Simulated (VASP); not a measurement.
Input of a VASP 6.6.1 run:

INCAR

```
SYSTEM = La2B3Br
  ALGO = Fast
  EDIFF = 1E-6
  ENCUT = 520
  GGA = PE
  ISIF = 2
  ISMEAR = 0
  LASPH = .True.
  LCHARG = .False.
  LREAL = Auto
  LWAVE = .False.
  NBANDS = 94
  NELM = 100
  PREC = Accurate
  SIGMA = 0.1
```

KPOINTS

```
k-points
0
Gamma
  3 3 2
  0 0 0
```

POSCAR

```
La2B3Br
1.0
    7.8543530000      0.0000000000      0.0000000000
   -3.9271760000      6.8020690000      0.0000000000
    0.0000000000      0.0000000000      8.5480260000
La B Br
8 12 4
Direct
    0.8335100000      0.6670190000      0.2176220000
    0.8335100000      0.1664900000      0.2176220000
    0.3333330000      0.6666670000      0.7686560000
    0.3329810000      0.1664900000      0.2176220000
    0.8335100000      0.1664900000      0.7823780000
    0.3333330000      0.6666670000      0.2313440000
    0.8335100000      0.6670190000      0.7823780000
    0.3329810000      0.1664900000      0.7823780000
    0.0702760000      0.1405520000      0.0000000000
    0.8594480000      0.9297240000      0.0000000000
    0.1941950000      0.8058050000      0.0000000000
    0.8075090000      0.4037550000      0.0000000000
    0.0540320000      0.5270160000      0.0000000000
    0.1941950000      0.3883890000      0.0000000000
    0.0702760000      0.9297240000      0.0000000000
    0.4729840000      0.5270160000      0.0000000000
    0.4729840000      0.9459680000      0.0000000000
    0.5962450000      0.4037550000      0.0000000000
    0.6116110000      0.8058050000      0.0000000000
    0.5962450000      0.1924910000      0.0000000000
    0.6719900000      0.8359950000      0.5000000000
    0.1640050000      0.3280100000      0.5000000000
    0.1640050000      0.8359950000      0.5000000000
    0.6666670000      0.3333330000      0.5000000000
```

Potentials or basis: VASP PAW PBE potentials, release 64 (La, B, Br).

Command:

```console
$ cat potpaw_PBE.64/La/POTCAR potpaw_PBE.64/B/POTCAR potpaw_PBE.64/Br/POTCAR > POTCAR
$ mpirun -np 1 vasp_std > vasp.out
```

(1) Estimate the pressure.

(2) Predict the largest force.

Results:

(1) -0.1 GPa.

(2) 0.256 eV/Å.

Caveat: the k points lie up to 0.37 Å⁻¹ apart.

The PBE single point behind this (24 atoms in its input) took 26 min of wall time on one MPI rank of Intel Xeon 6975P-C (Granite Rapids). The host was shared, so the time is rough.
